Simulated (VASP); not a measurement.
# Ba (Im-3m) in VASP: a series of runs

Ba is run at these levels: RPBE+D3(BJ); tasks: single point.

Program: VASP 6.6.1. These are calculated values, not measurements. Logs are shortened: lines on timing, memory, paths and dates and some standing lists are left out, and cuts for length are marked.

## Step 1: The cell of the first run

Symmetry: Im-3m, No. 229, cubic system. The conventional cell has a = 5.079 Å, b = 5.079 Å, c = 5.079 Å, α = 90.00°, β = 90.00°, γ = 90.00°. Ba (site symmetry m-3m) has 14 Ba at 4.40 to 5.08 Å within 5.8 Å.

## Step 2: Single point, RPBE+D3(BJ), non-collinear spin, typed start (65.51 Å³/atom)

Input file INCAR:

```
SYSTEM = Ba
PREC     = Accurate       ! precision mode
ENCUT    = 520            ! plane-wave cutoff, eV
EDIFF    = 1E-6           ! SCF threshold, eV
ISMEAR   = -1             ! smearing method
SIGMA    = 0.1            ! smearing width, eV
LREAL    = .False.        ! projectors in reciprocal space
LASPH    = .True.         ! aspherical terms in the spheres
NELM     = 150            ! most SCF steps
ALGO     = Normal         ! electronic algorithm
ISIF     = 2              ! what is computed and relaxed
LWAVE    = .False.        ! write WAVECAR
LCHARG   = .True.         ! write CHGCAR
LNONCOLLINEAR= .True.         ! non-collinear magnetism
MAGMOM   = 0.354 0.354 0  ! initial moments
LORBIT   = 11             ! projections on sites
GGA      = RP             ! functional
IVDW     = 12             ! dispersion correction
LVHAR    = .True.       
NBANDS   = 21             ! bands
```

Input file KPOINTS:

```
regular mesh
0
Gamma
  6 6 6
  0 0 0
```

Input file POSCAR:

```
Ba
1.0
   -2.5394840457      2.5394840457      2.5394840457
    2.5394840457     -2.5394840457      2.5394840457
    2.5394840457      2.5394840457     -2.5394840457
Ba
1
Direct
    0.0000000000      0.0000000000      0.0000000000
```

Potentials or basis: VASP PAW PBE potentials, release 64 (Ba_sv).

Command:

```bash
> cat potpaw_PBE.64/Ba_sv/POTCAR > POTCAR
> mpirun -np 1 vasp_ncl > vasp.out
```

OUTCAR:

```text
SYSTEM = Ba
   PREC = Accurate
   ENCUT = 520
   EDIFF = 1E-6
   ISMEAR = -1
   LREAL = .False.
   LASPH = .True.
   NELM = 150
   ISIF = 2
   LNONCOLLINEAR = .True.
   LORBIT = 11
   GGA = RP
   IVDW = 12
 IVDW          = 12

 ion  position               nearest neighbor table
   1  0.000  0.000  0.000-

  LATTYP: Found a body centered cubic cell.
 ALAT       =     5.0789680914

  Lattice vectors:

 A1 = (  -2.5394840457,   2.5394840457,   2.5394840457)
 A2 = (   2.5394840457,  -2.5394840457,   2.5394840457)
 A3 = (   2.5394840457,   2.5394840457,  -2.5394840457)

Analysis of symmetry for initial positions (statically):
=====================================================================
 Subroutine PRICEL returns:
 Original cell was already a primitive cell.

 Routine SETGRP: Setting up the symmetry group for a
 body centered cubic supercell.

 Subroutine GETGRP returns: Found 48 space group operations
 (whereof 48 operations were pure point group operations)
 out of a pool of 48 trial point group operations.

The static configuration has the point symmetry O_h .

Analysis of symmetry for dynamics (positions and initial velocities):
=====================================================================
 Subroutine PRICEL returns:
 Original cell was already a primitive cell.

 Routine SETGRP: Setting up the symmetry group for a
 body centered cubic supercell.

 Subroutine GETGRP returns: Found 48 space group operations
 (whereof 48 operations were pure point group operations)
 out of a pool of 48 trial point group operations.

The dynamic configuration has the point symmetry O_h .

Analysis of structural, dynamic, and magnetic symmetry:
=====================================================================
 Subroutine PRICEL returns:
 Original cell was already a primitive cell.

 Routine SETGRP: Setting up the symmetry group for a
 body centered cubic supercell.

 Subroutine GETGRP returns: Found  4 space group operations
 (whereof  4 operations were pure point group operations)
 out of a pool of 48 trial point group operations.

The overall configuration has the point symmetry C_2h.

 Subroutine INISYM returns: Found  4 space group operations
 (whereof  4 operations are pure point group operations),
 and found     1 'primitive' translations

----------------------------------------------------------------------------------------

                                     Primitive cell

  volume of cell :      65.5083

  direct lattice vectors                    reciprocal lattice vectors
    -2.539484046  2.539484046  2.539484046     0.000000000  0.196890388  0.196890388
     2.539484046 -2.539484046  2.539484046     0.196890388  0.000000000  0.196890388
     2.539484046  2.539484046 -2.539484046     0.196890388  0.196890388  0.000000000

  length of vectors
     4.398515392  4.398515392  4.398515392     0.278445058  0.278445058  0.278445058

  position of ions in fractional coordinates (direct lattice)
     0.000000000  0.000000000  0.000000000

  ion indices of the primitive-cell ions
   primitive index   ion index
                 1           1

----------------------------------------------------------------------------------------

 KPOINTS: regular mesh

Automatic generation of k-mesh.
 Grid dimensions read from file:
 generate k-points for:    6    6    6

 Generating k-lattice:

  Cartesian coordinates                     Fractional coordinates (reciprocal lattice)
     0.000000000  0.032815065  0.032815065     0.166666667  0.000000000  0.000000000
     0.032815065  0.000000000  0.032815065     0.000000000  0.166666667  0.000000000
     0.032815065  0.032815065  0.000000000     0.000000000  0.000000000  0.166666667

  Length of vectors
     0.046407510  0.046407510  0.046407510

  Shift w.r.t. Gamma in fractional coordinates (k-lattice)
     0.000000000  0.000000000  0.000000000

 Subroutine IBZKPT returns following result:
 ===========================================

 Found     68 irreducible k-points:

 Following reciprocal coordinates:
            Coordinates               Weight
  0.000000  0.000000  0.000000      1.000000
  0.166667  0.000000  0.000000      4.000000
  0.000000  0.166667  0.000000      4.000000
  0.000000  0.000000  0.166667      2.000000
  0.166667 -0.166667  0.000000      2.000000
  0.333333  0.000000  0.000000      4.000000
[... 16 lines left out ...]
  0.166667 -0.000000  0.333333      4.000000
  0.500000 -0.000000 -0.333333      4.000000
 [... further k-points ...]
   k-points           NKPTS =     68   k-points in BZ     NKDIM =     68   number of bands    NBANDS=     21
   number of dos      NEDOS =    301   number of ions     NIONS =      1
   total plane-waves  NPLWV =  46656
   dimension x,y,z NGX =    36 NGY =   36 NGZ =   36
   dimension x,y,z NGXF=    72 NGYF=   72 NGZF=   72
   ions per type =               1
   NGX,Y,Z   is equivalent  to a cutoff of  13.61, 13.61, 13.61 a.u.
   NGXF,Y,Z  is equivalent  to a cutoff of  27.21, 27.21, 27.21 a.u.
 SYSTEM =  Ba
   PREC   = accura    normal or accurate (medium, high low for compatibility)
   ISTART =      0    job   : 0-new  1-cont  2-samecut
   ICHARG =      2    charge: 1-file 2-atom 10-const
   ISPIN  =      1    spin polarized calculation?
   LNONCOLLINEAR =      T non collinear calculations
   LSORBIT =      F    spin-orbit coupling
   LASPH  =      T    aspherical Exc in radial PAW
   ENCUT  =  520.0 eV  38.22 Ry    6.18 a.u.   8.18  8.18  8.18*2*pi/ulx,y,z
   NELM   =    150;   NELMIN=  2; NELMDL= -5     # of ELM steps
   EDIFF  = 0.1E-05   stopping-criterion for ELM
   LREAL  =      F    real-space projection
   EDIFFG = 0.1E-04   stopping-criterion for IOM
   NSW    =      0    number of steps for IOM
   IBRION =     -1    ionic relax: 0-MD 1-quasi-New 2-CG
   NFREE  =      0    steps in history (QN), initial steepest desc. (CG)
   ISIF   =      2    stress and relaxation
   ISYM   =      2    0-nonsym 1-usesym 2-fastsym
   POTIM  = 0.5000    time-step for ionic-motion
   TEBEG  =    0.0;   TEEND  =   0.0 temperature during run
   PSTRESS=    0.0 pullay stress
   NELECT =      10.0000    total number of electrons
   NUPDOWN=      -1.0000    fix difference up-down
   EMIN   =  10.00;   EMAX   =-10.00  energy-range for DOS
   EFERMI =   0.00;   METHOD = LEGACY
   ISMEAR =    -1;   SIGMA  =   0.10  broadening in eV -4-tet -1-fermi 0-gaus
   EFERMI_NEDOS =   21; number of points for ismear=-14 and -15
   IALGO  =     38    algorithm
   IMIX   =      4    mixing-type and parameters
     AMIX     =   0.40;   BMIX     =  1.00
     AMIX_MAG =   1.60;   BMIX_MAG =  1.00
  volume/ion in A,a.u.               =      65.51       442.07
  Fermi-wavevector in a.u.,A,eV,Ry     =   0.874935  1.653388 10.415424  0.765512
  Thomas-Fermi vector in A             =   1.994536
   LORBIT       =     11    0 simple, 1 ext, 2 COOP (PROOUT), +10 PAW based schemes
   GGA     = RP    functional components
   LHFCALC =     F    Hartree Fock is set to
   AEXX    =    0.0000 exact exchange contribution
   IVDW    =    12    specifies the selected vdW correction
   LEPSILON=     F    determine dielectric tensor
   LRPA    =     F    only Hartree local field effects (RPA)
  energy-cutoff  :      520.00
  volume of cell :       65.51
 maximum number of plane-waves:      3660
 NGX is ok and might be reduce to    36

 number of electron      10.0000000 magnetization      -0.0038178     -0.0038178      0.0000000

 number of electron      10.0000000 magnetization      -0.0021437     -0.0021437     -0.0000000

 number of electron      10.0000000 magnetization       0.0000898      0.0000898      0.0000000

 number of electron      10.0000000 magnetization       0.0000364      0.0000364     -0.0000000

 Free energy of the ion-electron system (eV)
  ---------------------------------------------------
  ext. energy  EPLUGINS =         0.00000000
  ---------------------------------------------------
  free energy    TOTEN  =        -1.70318450 eV

  energy without entropy =       -1.65363206  energy(sigma->0) =       -1.67840828

 E-fermi :   1.6575     XC(G=0):  -7.1734

 val. band max:        1.5340186770   @ k =   0.3333  -0.1667   0.3333
 cond. band min:       1.6795779388   @ k =   0.1667   0.3333   0.1667
 fundamental gap:      0.1455592619
 Fermi energy:         1.6575288952

 k-point     1 :       0.0000    0.0000    0.0000
  band No.  band energies     occupation
      1     -27.3591      1.00000
      2     -27.3591      1.00000
      3     -12.3432      1.00000
      4     -12.3432      1.00000
      5     -12.3432      1.00000
      6     -12.3432      1.00000
[... 13 lines left out ...]
     20       4.7691      0.00000
     21       8.4317      0.00000

 k-point     2 :       0.1667    0.0000    0.0000
  band No.  band energies     occupation
      1     -27.3502      1.00000
      2     -27.3502      1.00000
      3     -12.4478      1.00000
      4     -12.4478      1.00000
      5     -12.3759      1.00000
      6     -12.3759      1.00000
[... 13 lines left out ...]
     20       4.7655      0.00000
     21       8.8441      0.00000

 k-point     3 :       0.0000    0.1667    0.0000
  band No.  band energies     occupation
      1     -27.3502      1.00000
      2     -27.3502      1.00000
      3     -12.4478      1.00000
      4     -12.4478      1.00000
      5     -12.3759      1.00000
      6     -12.3759      1.00000
[... 13 lines left out ...]
     20       4.7655      0.00000
     21       8.8441      0.00000

 k-point     4 :       0.0000    0.0000    0.1667
  band No.  band energies     occupation
      1     -27.3502      1.00000
      2     -27.3502      1.00000
      3     -12.4478      1.00000
      4     -12.4478      1.00000
      5     -12.3759      1.00000
      6     -12.3759      1.00000
[... 13 lines left out ...]
     20       4.7655      0.00000
     21       8.8441      0.00000

 k-point     5 :       0.1667   -0.1667    0.0000
  band No.  band energies     occupation
      1     -27.3502      1.00000
      2     -27.3502      1.00000
      3     -12.4478      1.00000
      4     -12.4478      1.00000
      5     -12.3759      1.00000
      6     -12.3759      1.00000
[... 13 lines left out ...]
     20       4.7655      0.00000
     21       8.8441      0.00000
[... 382 lines left out ...]
     20       6.4549      0.00000
     21       7.4687      0.00000

 k-point    22 :      -0.0000    0.3333    0.1667
  band No.  band energies     occupation
      1     -27.3231      1.00000
      2     -27.3231      1.00000
      3     -12.6914      1.00000
      4     -12.6914      1.00000
      5     -12.4954      1.00000
      6     -12.4954      1.00000
[... 13 lines left out ...]
     20       6.4549      0.00000
     21       7.4687      0.00000

 k-point    23 :       0.1667   -0.0000    0.3333
  band No.  band energies     occupation
      1     -27.3231      1.00000
      2     -27.3231      1.00000
      3     -12.6914      1.00000
      4     -12.6914      1.00000
      5     -12.4954      1.00000
      6     -12.4954      1.00000
[... 13 lines left out ...]
     20       6.4549      0.00000
     21       7.4687      0.00000

 k-point    24 :       0.5000   -0.0000   -0.3333
  band No.  band energies     occupation
      1     -27.3231      1.00000
      2     -27.3231      1.00000
      3     -12.6914      1.00000
      4     -12.6914      1.00000
      5     -12.4954      1.00000
      6     -12.4954      1.00000
[... 13 lines left out ...]
     20       6.4549      0.00000
     21       7.4687      0.00000

 [... further k-points ...]

------------------------ aborting loop because EDIFF is reached ----------------------------------------

 Edisp (eV)   -1.18652

 E8    (eV) :    -0.9071

  FORCE on cell =-STRESS in cart. coord.  units (eV):
  Direction    XX          YY          ZZ          XY          YZ          ZX
  --------------------------------------------------------------------------------------
  -------------------------------------------------------------------------------------
  Total      -2.18995    -2.18995    -2.18995    -0.00000    -0.00000     0.00000
  in kB     -53.56092   -53.56092   -53.56090    -0.00002    -0.00002     0.00002
  external pressure =      -53.56 kB  Pullay stress =        0.00 kB

 VOLUME and BASIS-vectors are now :
 -----------------------------------------------------------------------------
  energy-cutoff  :      520.00
  volume of cell :       65.51
      direct lattice vectors                 reciprocal lattice vectors
    -2.539484046  2.539484046  2.539484046     0.000000000  0.196890388  0.196890388
     2.539484046 -2.539484046  2.539484046     0.196890388  0.000000000  0.196890388
     2.539484046  2.539484046 -2.539484046     0.196890388  0.196890388  0.000000000

 POSITION                                       TOTAL-FORCE (eV/Angst)
 -----------------------------------------------------------------------------------
      0.00000      0.00000      0.00000         0.000000      0.000000      0.000000
 -----------------------------------------------------------------------------------
    total drift:                                0.000000      0.000000     -0.000000

  FREE ENERGIE OF THE ION-ELECTRON SYSTEM (eV)
  ---------------------------------------------------
  free  energy   TOTEN  =        -2.8897042264 eV

  energy  without entropy=       -2.8401517934  energy(sigma->0) =       -2.86492801

 total charge

# of ion       s       p       d       tot
------------------------------------------
    1        2.065   5.571   0.261   7.896

 magnetization (x)

# of ion       s       p       d       tot
------------------------------------------
    1       -0.000   0.000  -0.000  -0.000

 magnetization (y)

# of ion       s       p       d       tot
------------------------------------------
    1       -0.000   0.000  -0.000  -0.000

 magnetization (z)

# of ion       s       p       d       tot
------------------------------------------
    1        0.000   0.000   0.000   0.000
```

Run time: 4.5 min. Hardware: 1 thread of Intel Xeon Platinum 8375C at 2.90GHz (Ice Lake), shared host; peak memory 0.45 GiB.

What came out:

```
Free energy                                           : -2.8897 eV
Pressure                                              : -5.4 GPa
Band gap on the k mesh                                : zero (bands 10 and 11 overlap by 0.63 eV)
Net moment                                            : 0.00 μB per cell
Valence electrons inside the program's atomic spheres : Ba 7.90
Dispersion energy per atom                            : -1.187 eV
```

Levels at points of the mesh, in eV from the Fermi level:
| k point | band 6 | band 7 | band 8 | band 9 | band 10 | band 11 | band 12 | band 13 | band 14 | band 15 |
| --- | --- | --- | --- | --- | --- | --- | --- | --- | --- | --- |
| (0.00, 0.00, 0.00) | -14.00 | -14.00 | -14.00 | -2.74 | -2.74 | 1.80 | 1.80 | 1.80 | 1.80 | 1.80 |
| (0.50, 0.00, 0.00) | -14.13 | -14.00 | -14.00 | -0.88 | -0.88 | 0.70 | 0.70 | 1.08 | 1.08 | 3.09 |
| (0.00, 0.50, 0.00) | -14.13 | -14.00 | -14.00 | -0.88 | -0.88 | 0.70 | 0.70 | 1.08 | 1.08 | 3.09 |
| (0.00, 0.00, 0.50) | -14.13 | -14.00 | -14.00 | -0.88 | -0.88 | 0.70 | 0.70 | 1.08 | 1.08 | 3.09 |
| (0.50, 0.50, 0.00) | -14.13 | -14.00 | -14.00 | -0.88 | -0.88 | 0.70 | 0.70 | 1.08 | 1.08 | 3.09 |
| (0.50, 0.50, 0.50) | -14.28 | -14.28 | -14.28 | -0.53 | -0.53 | -0.53 | -0.53 | 4.15 | 4.15 | 4.15 |

Moments on the atoms (μB; x, y, z):
```
Ba  0.00 0.00 0.00
```

Caveat: the cell stands under tension; the dispersion term is far too large for a dense solid, which distorts pressure and volume; the PAW data sets were made with another functional, which shifts forces and pressure a little; spin-orbit coupling is left out, which moves the levels of the heavy elements.

(Part 1 of 2 ends here.)

The gap in the log of VASP goes by the Fermi energy; the results here count the filled bands.